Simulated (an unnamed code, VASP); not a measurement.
# Cu: VASP beside the unnamed code

File INCAR:

```
SYSTEM = Cu
ALGO = Normal
EDIFF = 1E-6
ENCUT = 520
GGA = PE
GGA_COMPAT = .FALSE.
ISIF = 2
ISMEAR = 0
ISPIN = 2
LASPH = .TRUE.
LCHARG = .TRUE.
LELF = .TRUE.
LMAXMIX = 4
LORBIT = 11
LREAL = .FALSE.
LVHAR = .TRUE.
LWAVE = .FALSE.
MAGMOM = 1
NBANDS = 16
NELM = 200
PREC = Accurate
SIGMA = 0.1
```

KPOINTS

```
k-points
0
G
  10 10 10
  0 0 0
```

The input POSCAR:

```
Cu
1.0
    3.9812555400      0.0000000000      0.0000000000
    0.0000000000      3.9812555400      0.0000000000
   -1.9906277700     -1.9906277700      4.0820992900
Cu
1
Direct
    0.0000000000      0.0000000000      0.0000000000
```

Input for the unnamed code:

```yaml
crystal:
  lattice:
    - [3.98125554, 0.0, 0.0]
    - [0.0, 3.98125554, 0.0]
    - [-1.99062777, -1.99062777, 4.08209929]
  atoms:
    - { symbol: Cu, position: [0.0, 0.0, 0.0], spin: 1.0 }
magnetization:
  spin_polarized: true
basis:
  ecutwfc: 420
  fft_grid_basis: typed
kpoints:
  mp_grid: { grid: [10, 10, 10] }
hamiltonian:
  xc: pbe
  pseudopotentials: { kind: paw }
scf:
  occupations: { method: gaussian, width: 0.1 }
output:
  forces: true
  stress: true
  eigenvalues: true
  bader: true
  write_density: true
  volumetric_format: npy
  populations: true
```

Alike in both runs: task single point; functional PBE; k mesh 10 × 10 × 10; occupations gaussian, width 0.1 eV; collinear spin.

|  | VASP | unnamed code |
| --- | --- | --- |
| version | VASP 6.6.1 | unnamed code |
| potentials or method | VASP PAW PBE potentials, release 64 (Cu), cutoff 520 eV | scalar-relativistic, plane waves, PAW |
| valence electrons in the cell | 11 | 19 |

```csv
,VASP,unnamed code,unnamed code less VASP
gap on the k mesh at the Fermi level (eV),none,none,-
net moment per atom (μB),0.00,0.00,-0.001
```

A gap of «none» marks a metal or a gap that the smearing closes. VASP's potentials hold 11 valence electrons a cell and the unnamed code's 19, so a difference there can come from the potentials and not from the codes. The unnamed code's warnings: seeded moment not kept.

Cost of the runs:

- unnamed code: 30 s of wall time on 1 thread of an Arm Neoverse N1, started by `dft run input.yaml --threads 1 --pin off --max-ram 2560MiB --backend cpu --events-out ev --progress --plain --runs-dir out`.

Each time is that of a single run on a shared host, so it is rough. A time includes anything else that the run computed. The unnamed code was a development build.
